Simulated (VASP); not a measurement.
Write the native input for VASP 6.6.1 that does the following.

- Task: single point
- Functional: PBE
- Potentials or basis: VASP PAW PBE potentials, release 64 (Be)
- Cutoff: 520 eV
- k mesh: 6 × 6 × 6
- Occupations: gaussian, width 0.1 eV
- Spin: no spin polarisation
- Dipole correction: no
- Further INCAR settings: ALGO = Fast; EDIFF = 1e-06; NBANDS = 18

The structure of Be lies in POSCAR:

```
Be
1.0
    2.9995170000      1.7317719000      2.1031720000
   -2.9995170000      1.7317719000      2.1031720000
    0.0000000000     -3.4635439000      2.1031720000
Be
8
Direct
    0.8074740000      0.1925260000      0.5000000000
    0.6956660000      0.3043340000      0.0000000000
    0.2540050000      0.2540050000      0.2540050000
    0.1925260000      0.5000000000      0.8074740000
    0.5000000000      0.8074740000      0.1925260000
    0.7459950000      0.7459950000      0.7459950000
    0.0000000000      0.6956660000      0.3043340000
    0.3043340000      0.0000000000      0.6956660000
```

The cell was generated, and may not be a known phase.

One way to write it, as run:

INCAR

```
SYSTEM = Be
PREC     = Accurate       ! precision mode
ENCUT    = 520            ! plane-wave cutoff, eV
EDIFF    = 1E-6           ! SCF threshold, eV
ISMEAR   = 0              ! smearing method
SIGMA    = 0.1            ! smearing width, eV
LREAL    = .FALSE.        ! projectors in reciprocal space
LASPH    = .TRUE.         ! aspherical terms in the spheres
NELM     = 80             ! most SCF steps
ALGO     = Fast           ! electronic algorithm
ISIF     = 2              ! what is computed and relaxed
LWAVE    = .FALSE.        ! write WAVECAR
LCHARG   = .TRUE.         ! write CHGCAR
GGA      = PE             ! functional
LELF     = .TRUE.         ! ELF
LVHAR    = .TRUE.       
NBANDS   = 18             ! bands
```

KPOINTS

```
regular mesh
0
G
  6 6 6
  0 0 0
```

Potentials or basis: VASP PAW PBE potentials, release 64 (Be).

Command:

```sh
$ cat potpaw_PBE.64/Be/POTCAR > POTCAR
$ mpirun -np 1 vasp_std > vasp.out
```

Results of the run:

```
Pressure               : 0.1 GPa
Largest force          : 0.009 eV/Å
Band gap on the k mesh : zero (bands 8 and 9 overlap by 1.93 eV)
```

Run time: 57 s on 1 thread of Intel Xeon 8259CL, on a shared host, peak memory 0.17 GiB.
